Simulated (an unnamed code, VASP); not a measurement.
## Ce: VASP beside the unnamed code

The input INCAR:

```
SYSTEM = Ce
  ALGO = Normal
  EDIFF = 1E-6
  ENCUT = 500
  GGA = CA
  GGA_COMPAT = .False.
  ISIF = 2
  ISMEAR = 1
  LASPH = .True.
  LCHARG = .False.
  LMAXMIX = 6
  LREAL = .False.
  LWAVE = .False.
  NBANDS = 12
  NELM = 200
  PREC = Accurate
  SIGMA = 0.2
```

The input KPOINTS:

```
k-points
0
Gamma
  12 12 12
  0 0 0
```

The input POSCAR:

```
Ce
1.0
    0.0000000000      2.2649297842      2.2649297842
    2.2649297842      0.0000000000      2.2649297842
    2.2649297842      2.2649297842      0.0000000000
Ce
1
Direct
    0.0000000000      0.0000000000      0.0000000000
```

Input for the unnamed code:

```yaml
crystal:
  lattice:
    - [0.0, 2.2649297842, 2.2649297842]
    - [2.2649297842, 0.0, 2.2649297842]
    - [2.2649297842, 2.2649297842, 0.0]
  atoms:
    - { symbol: Ce, position: [0.0, 0.0, 0.0] }
hamiltonian:
  xc: lda
  pseudopotentials:
    kind: paw
    paw:
      Ce: "pseudopotentials/Ce.paw"
basis:
  ecutwfc: 420
  fft_grid_basis: typed
kpoints:
  mp_grid: { grid: [12, 12, 12], shift: [0, 0, 0] }
magnetization:
  spin_polarized: false
scf:
  occupations: { method: methfessel_paxton, width: 0.2 }
  lower_state_search: "off"
output:
  stress: true
```

Alike in both runs: task single point; functional LDA; k mesh 12 × 12 × 12; occupations methfessel-paxton of order 1, width 0.2 eV; no spin polarisation.

```csv
,VASP,unnamed code
version,VASP 6.6.1,unnamed code
potentials or method,"VASP PAW LDA potentials, release 64 (Ce)","plane waves (420 eV) with PAW, scalar-relativistic"
plane-wave cutoff (eV),500,420
valence electrons in the cell,12,12
```

The unnamed code gave:

- pressure (GPa): -0.4

Question: What did VASP give for the same quantities?

Answer: Pressure (GPa): -1.0.

The unnamed code warns that its potentials were made for another functional, while VASP's fit it. LDA's correlation is that of Perdew and Zunger in VASP and of Perdew and Wang (1992) in the unnamed code.

Spin-orbit coupling is off throughout.

Run times:

- unnamed code: 1.3 s of wall time on 2 threads of an Arm Neoverse V1, started by `dft run input.yaml --threads 2 --pin off --max-ram 5120MiB --backend cpu --events-out ev --progress --plain --runs-dir out`.

Each run was timed once on a host shared with other jobs, which can slow it. A time includes anything else that the run computed. The unnamed code was a development build. These times show the scale of the cost.
